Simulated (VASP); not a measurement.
# Pm (P6_3/mmc) in VASP: relaxation of shape and atoms at fixed volume with PBE+U

Aim: the relaxation of shape and atoms at fixed volume of Pm with PBE+U.

All numbers are computed with VASP 6.6.1; they aren't measurements. Logs are shortened: lines on timing, memory, paths and dates and some standing lists are left out, and cuts for length are marked.

## (1) The cell of the first run

Symmetry: P6_3/mmc, No. 194, hexagonal system. The conventional cell has a = 3.640 Å, b = 3.640 Å, c = 11.711 Å, α = 90.00°, β = 90.00°, γ = 120.00°. Within 4.7 Å of Pm (site symmetry -3m) lie 12 Pm at 3.60 to 3.64 Å. Pm (site symmetry -6m2) has 12 Pm at 3.60 to 3.64 Å within 4.7 Å.

## (2) Relaxation of shape and atoms at fixed volume, PBE+U, collinear spin, ferromagnetic start

File INCAR:

```
SYSTEM = Pm
PREC     = Accurate       ! precision mode
ENCUT    = 600            ! plane-wave cutoff, eV
EDIFF    = 1E-7           ! SCF threshold, eV
ISMEAR   = 0              ! smearing method
SIGMA    = 0.05           ! smearing width, eV
LREAL    = .FALSE.        ! projectors in reciprocal space
LASPH    = .TRUE.         ! aspherical terms in the spheres
NELM     = 200            ! most SCF steps
ALGO     = Normal         ! electronic algorithm
ISIF     = 4              ! what is computed and relaxed
LWAVE    = .FALSE.        ! write WAVECAR
LCHARG   = .FALSE.        ! write CHGCAR
ISPIN    = 2              ! spin polarisation
MAGMOM   = 5.73 5.73 5.74 5.74 ! initial moments
LORBIT   = 11             ! projections on sites
LMAXMIX  = 6              ! l up to which the mixer works
LDAU     = .TRUE.         ! DFT+U
LDAUTYPE = 2            
LDAUL    = 3              ! shell
LDAUU    = 6              ! U, eV
LDAUJ    = 0            
LDAUPRINT= 1            
GGA      = PE             ! functional
IBRION   = 2              ! ionic algorithm
NSW      = 60             ! ionic steps
EDIFFG   = -0.04          ! ionic threshold
GGA_COMPAT= .FALSE.      
NELMIN   = 4
```

File KPOINTS:

```
Automatic mesh
0
G
  6 6 2
  0 0 0
```

File POSCAR:

```
Pm
1.0
    3.6398630570      0.0000000000      0.0000000000
   -1.8199315285      3.1522138736      0.0000000000
    0.0000000000      0.0000000000     11.7112835229
Pm
4
Direct
    0.0000000000      0.0000000000      0.0000000000
    0.0000000000      0.0000000000      0.5000000000
    0.3333333333      0.6666666667      0.2500000000
    0.6666666667      0.3333333333      0.7500000000
```

Potentials or basis: VASP PAW PBE potentials, release 64 (Pm).

Command:

```
$ cat potpaw_PBE.64/Pm/POTCAR > POTCAR
$ mpirun -np 1 vasp_std > vasp.out
```

OUTCAR:

```text
SYSTEM = Pm
   PREC = Accurate
   ENCUT = 600
   EDIFF = 1E-7
   ISMEAR = 0
   LREAL = .FALSE.
   LASPH = .TRUE.
   NELM = 200
   ISIF = 4
   ISPIN = 2
   LORBIT = 11
   GGA = PE
   IBRION = 2
   NSW = 60
   EDIFFG = -0.04
   NELMIN = 4

 ion  position               nearest neighbor table
   1  0.000  0.000  0.000-
   2  0.000  0.000  0.500-
   3  0.333  0.667  0.250-
   4  0.667  0.333  0.750-

  LATTYP: Found a hexagonal cell.
 ALAT       =     3.6398630570
 C/A-ratio  =     3.2175066313

  Lattice vectors:

 A1 = (   3.6398630570,   0.0000000000,   0.0000000000)
 A2 = (  -1.8199315285,   3.1522138736,   0.0000000000)
 A3 = (   0.0000000000,   0.0000000000,  11.7112835229)

Analysis of symmetry for initial positions (statically):
=====================================================================
 Subroutine PRICEL returns:
 Original cell was already a primitive cell.

 Routine SETGRP: Setting up the symmetry group for a
 hexagonal supercell.

 Subroutine GETGRP returns: Found 24 space group operations
 (whereof 12 operations were pure point group operations)
 out of a pool of 24 trial point group operations.

The static configuration has the point symmetry D_3d.
 The point group associated with its full space group is D_6h.

Analysis of symmetry for dynamics (positions and initial velocities):
=====================================================================
 Subroutine PRICEL returns:
 Original cell was already a primitive cell.

 Routine SETGRP: Setting up the symmetry group for a
 hexagonal supercell.

 Subroutine GETGRP returns: Found 24 space group operations
 (whereof 12 operations were pure point group operations)
 out of a pool of 24 trial point group operations.

The dynamic configuration has the point symmetry D_3d.
 The point group associated with its full space group is D_6h.

Analysis of structural, dynamic, and magnetic symmetry:
=====================================================================
 Subroutine PRICEL returns:
 Original cell was already a primitive cell.

 Routine SETGRP: Setting up the symmetry group for a
 hexagonal supercell.

 Subroutine GETGRP returns: Found 24 space group operations
 (whereof 12 operations were pure point group operations)
 out of a pool of 24 trial point group operations.

The overall configuration has the point symmetry D_3d.
 The point group associated with its full space group is D_6h.

 Subroutine INISYM returns: Found 24 space group operations
 (whereof 12 operations are pure point group operations),
 and found     1 'primitive' translations

----------------------------------------------------------------------------------------

                                     Primitive cell

  volume of cell :     134.3709

  direct lattice vectors                    reciprocal lattice vectors
     3.639863057  0.000000000  0.000000000     0.274735611  0.158618679  0.000000000
    -1.819931528  3.152213874  0.000000000     0.000000000  0.317237358  0.000000000
     0.000000000  0.000000000 11.711283523     0.000000000  0.000000000  0.085387737

  length of vectors
     3.639863057  3.639863057 11.711283523     0.317237358  0.317237358  0.085387737

  position of ions in fractional coordinates (direct lattice)
     0.000000000  0.000000000  0.000000000
     0.000000000  0.000000000  0.500000000
     0.333333333  0.666666667  0.250000000
     0.666666667  0.333333333  0.750000000

  ion indices of the primitive-cell ions
   primitive index   ion index
                 1           1
                 2           2
                 3           3
[... 52 lines left out ...]
 SYSTEM =  Pm
   PREC   = accura    normal or accurate (medium, high low for compatibility)
   ISTART =      0    job   : 0-new  1-cont  2-samecut
   ICHARG =      2    charge: 1-file 2-atom 10-const
   ISPIN  =      2    spin polarized calculation?
   LNONCOLLINEAR =      F non collinear calculations
   LSORBIT =      F    spin-orbit coupling
   LASPH  =      T    aspherical Exc in radial PAW
   ENCUT  =  600.0 eV  44.10 Ry    6.64 a.u.   7.27  7.27 23.39*2*pi/ulx,y,z
   NELM   =    200;   NELMIN=  4; NELMDL= -5     # of ELM steps
   EDIFF  = 0.1E-06   stopping-criterion for ELM
   LREAL  =      F    real-space projection
   EDIFFG = -.4E-01   stopping-criterion for IOM
   NSW    =     60    number of steps for IOM
   IBRION =      2    ionic relax: 0-MD 1-quasi-New 2-CG
   NFREE  =      1    steps in history (QN), initial steepest desc. (CG)
   ISIF   =      4    stress and relaxation
   ISYM   =      2    0-nonsym 1-usesym 2-fastsym
   POTIM  = 0.5000    time-step for ionic-motion
   TEBEG  =    0.0;   TEEND  =   0.0 temperature during run
   PSTRESS=    0.0 pullay stress
   NELECT =      60.0000    total number of electrons
   NUPDOWN=      -1.0000    fix difference up-down
   EMIN   =  10.00;   EMAX   =-10.00  energy-range for DOS
   EFERMI =   0.00;   METHOD = LEGACY
   ISMEAR =     0;   SIGMA  =   0.05  broadening in eV -4-tet -1-fermi 0-gaus
   EFERMI_NEDOS =   21; number of points for ismear=-14 and -15
   IALGO  =     38    algorithm
   IMIX   =      4    mixing-type and parameters
     AMIX     =   0.40;   BMIX     =  1.00
     AMIX_MAG =   1.60;   BMIX_MAG =  1.00
  volume/ion in A,a.u.               =      33.59       226.69
  Fermi-wavevector in a.u.,A,eV,Ry     =   1.251287  2.364589 21.302894  1.565719
  Thomas-Fermi vector in A             =   2.385241
   LORBIT       =     11    0 simple, 1 ext, 2 COOP (PROOUT), +10 PAW based schemes
 LDA+U is selected, type is set to LDAUTYPE =  2
   angular momentum for each species LDAUL =     3
   U (eV)           for each species LDAUU =   6.0
   J (eV)           for each species LDAUJ =   0.0
   GGA     = PE    functional components
   LHFCALC =     F    Hartree Fock is set to
   AEXX    =    0.0000 exact exchange contribution
   IVDW    =     0    specifies the selected vdW correction
   LEPSILON=     F    determine dielectric tensor
   LRPA    =     F    only Hartree local field effects (RPA)
 conjugate gradient relaxation of ions
 spin polarized calculation
 Gauss-broadening in eV      SIGMA  =   0.05
  energy-cutoff  :      600.00
  volume of cell :      134.37
 maximum number of plane-waves:      4541
 NGX is ok and might be reduce to    30

--------------------------------------- Ionic step        1  -------------------------------------------

 number of electron      60.0000008 magnetization      21.8302817

 Free energy of the ion-electron system (eV)
  ---------------------------------------------------
  ext. energy  EPLUGINS =         0.00000000
  ---------------------------------------------------
  free energy    TOTEN  =       -25.48025724 eV

  energy without entropy =      -25.45479584  energy(sigma->0) =      -25.46752654

------------------------ aborting loop EDIFF was not reached (unconverged)  ----------------------------

  FORCE on cell =-STRESS in cart. coord.  units (eV):
  Direction    XX          YY          ZZ          XY          YZ          ZX
  --------------------------------------------------------------------------------------
  -------------------------------------------------------------------------------------
  Total      -67.0329764    -67.0329764    -62.9553111      0.0000000     -0.0000000     -0.0000000
  in kB     -799.2706588   -799.2706587   -750.6504362      0.0000000     -0.0000000     -0.0000000
  external PRESSURE =    -783.0639179 kB  Pullay stress =       0.0000000 kB
[... 95 lines left out ...]
  FREE ENERGIE OF THE ION-ELECTRON SYSTEM (eV)
  ---------------------------------------------------
  free  energy   TOTEN  =       -25.5624235677 eV

  energy  without entropy=      -25.5533058525  energy(sigma->0) =      -25.55786471

[... ionic steps 4 to 18 ...]

--------------------------------------- Ionic step       19  -------------------------------------------

 number of electron      60.0000008 magnetization      22.4982613

------------------------ aborting loop because EDIFF is reached ----------------------------------------
[... 235 lines left out ...]
--------------------------------------- Ionic step       21  -------------------------------------------

 number of electron      59.9999989 magnetization      22.5036461

 Free energy of the ion-electron system (eV)
  ---------------------------------------------------
  ext. energy  EPLUGINS =         0.00000000
  ---------------------------------------------------
  free energy    TOTEN  =       -25.62884656 eV

  energy without entropy =      -25.62269091  energy(sigma->0) =      -25.62576873

 E-fermi :   5.9808     XC(G=0):  -9.7601

 val. band max:        5.9549208527   @ k =   0.1667   0.1667   0.0000
 cond. band min:       5.9888819229   @ k =   0.3333   0.1667   0.0000
 fundamental gap:      0.0339610701
 Fermi energy:         5.9808198536

 spin component 1

 k-point     1 :       0.0000    0.0000    0.0000
  band No.  band energies     occupation
      1     -31.5248      1.00000
      2     -31.4436      1.00000
      3     -31.4315      1.00000
      4     -31.3482      1.00000
      5     -12.8531      1.00000
      6     -12.2081      1.00000
[... 619 lines left out ...]
     41       6.0400      0.04714
     42       6.0400      0.04714
 Fermi energy:         5.9808198536

 spin component 2

 k-point     1 :       0.0000    0.0000    0.0000
  band No.  band energies     occupation
      1     -29.1990      1.00000
      2     -29.1122      1.00000
      3     -29.0868      1.00000
      4     -28.9974      1.00000
      5     -11.1227      1.00000
      6     -10.4239      1.00000
[... 619 lines left out ...]
     41      13.6480      0.00000
     42      13.6480      0.00000
 [bands above 42 left out]

------------------------ aborting loop because EDIFF is reached ----------------------------------------

  FORCE on cell =-STRESS in cart. coord.  units (eV):
  Direction    XX          YY          ZZ          XY          YZ          ZX
  --------------------------------------------------------------------------------------
  -------------------------------------------------------------------------------------
  Total        5.9462773      5.9462773      5.8748906      0.0000000      0.0000000     -0.0000000
  in kB       70.9007006     70.9007006     70.0495184      0.0000000      0.0000000     -0.0000000
  external PRESSURE =      70.6169732 kB  Pullay stress =       0.0000000 kB
[... 19 lines left out ...]
  FREE ENERGIE OF THE ION-ELECTRON SYSTEM (eV)
  ---------------------------------------------------
  free  energy   TOTEN  =       -25.6288465584 eV

  energy  without entropy=      -25.6226909114  energy(sigma->0) =      -25.62576873

 reached required accuracy - stopping structural energy minimisation

 total charge

# of ion       s       p       d       f       tot
--------------------------------------------------
    1        2.053   5.455   0.404   4.783  12.695
    2        2.053   5.455   0.404   4.783  12.695
    3        2.052   5.461   0.399   4.780  12.692
    4        2.052   5.461   0.399   4.780  12.692
--------------------------------------------------
tot          8.211  21.831   1.606  19.126  50.775

 magnetization (x)

# of ion       s       p       d       f       tot
--------------------------------------------------
    1       -0.002   0.031   0.193   4.780   5.002
    2       -0.002   0.031   0.193   4.780   5.002
    3        0.001   0.036   0.206   4.777   5.020
    4        0.001   0.036   0.206   4.777   5.020
--------------------------------------------------
tot         -0.003   0.134   0.797  19.116  20.044
```

It took 1.5 h on 1 thread of Intel Xeon 6975P-C (Granite Rapids), shared host; peak memory 0.49 GiB.

Results:

```yaml
Free_energy: -25.6288 eV
Energy_gained_by_relaxing: 37.1 meV/atom
Ionic_steps: 21
Pressure_after_relaxing: 7.1 GPa
Net_moment: 22.50 μB per cell
Site_moments: Pm +5.00, +5.02 (each value once) μB
Valence_electrons_inside_the_program's_atomic_spheres: Pm 12.70, 12.69 (each value once)
```

Step by step:
| step | energy change (eV) | largest force (eV/Å) | pressure (GPa) | volume (Å³) |
| --- | --- | --- | --- | --- |
| 1 | 0.0000 | 0.0000 | -78.31 | 134.37 |
| 2 | -0.0702 | 0.0000 | 7.51 | 134.37 |
| 3 | -0.0822 | 0.0000 | 7.47 | 134.37 |
| 4 | -0.0965 | 0.0000 | 7.57 | 134.37 |
| 5 | -0.1150 | 0.0000 | 7.29 | 134.37 |
| 6 | -0.1214 | 0.0000 | 7.26 | 134.37 |
| 7 | -0.1243 | 0.0000 | 7.25 | 134.37 |
| 8 | -0.1258 | 0.0000 | 7.25 | 134.37 |
| 9 | -0.1265 | 0.0000 | 7.23 | 134.37 |
| 10 | -0.1268 | 0.0000 | 7.23 | 134.37 |
| 11 | -0.1270 | 0.0000 | 7.23 | 134.37 |
| 12 | -0.1271 | 0.0000 | 7.24 | 134.37 |
| 13 | -0.1271 | 0.0000 | 7.24 | 134.37 |
| 14 | -0.1271 | 0.0000 | 7.24 | 134.37 |
| 15 | -0.1271 | 0.0000 | 7.24 | 134.37 |
| 16 | -0.1271 | 0.0000 | 7.24 | 134.37 |
| 17 | -0.1271 | 0.0000 | 7.24 | 134.37 |
| 18 | -0.1271 | 0.0000 | 7.24 | 134.37 |
| 19 | -0.1271 | 0.0000 | 7.24 | 134.37 |
| 20 | -0.1356 | 0.0000 | 7.21 | 134.37 |
| 21 | -0.1486 | 0.0000 | 7.06 | 134.37 |

Final structure:
```cif
data_structure
_symmetry_space_group_name_H-M 'P 1'
_symmetry_Int_Tables_number 1
_cell_length_a 3.6956
_cell_length_b 3.6956
_cell_length_c 11.3606
_cell_angle_alpha 90.000
_cell_angle_beta 90.000
_cell_angle_gamma 120.000
_cell_volume 134.37
loop_
_atom_site_label
_atom_site_type_symbol
_atom_site_fract_x
_atom_site_fract_y
_atom_site_fract_z
_atom_site_occupancy
Pm1 Pm 0.00000 0.00000 0.00000 1
Pm2 Pm 0.00000 0.00000 0.50000 1
Pm3 Pm 0.33333 0.66667 0.25000 1
Pm4 Pm 0.66667 0.33333 0.75000 1
```

Eigenvalues of the final occupation matrices:
```
    site  spin  trace                         eigenvalues
site 1 f     1   4.79  0.00 0.00 0.94 0.94 0.97 0.97 0.97
site 1 f     2   0.00  0.00 0.00 0.00 0.00 0.00 0.00 0.00
site 2 f     1   4.79  0.00 0.00 0.94 0.94 0.97 0.97 0.97
site 2 f     2   0.00  0.00 0.00 0.00 0.00 0.00 0.00 0.00
site 3 f     1   4.79  0.00 0.00 0.94 0.94 0.97 0.97 0.97
site 3 f     2   0.00  0.00 0.00 0.00 0.00 0.00 0.00 0.00
site 4 f     1   4.79  0.00 0.00 0.94 0.94 0.97 0.97 0.97
site 4 f     2   0.00  0.00 0.00 0.00 0.00 0.00 0.00 0.00
```

Caveat: the magnetic or orbital state may not be the lowest; spin-orbit coupling is left out, which moves the levels of the heavy elements; the U is typed as a test and isn't derived for this compound.
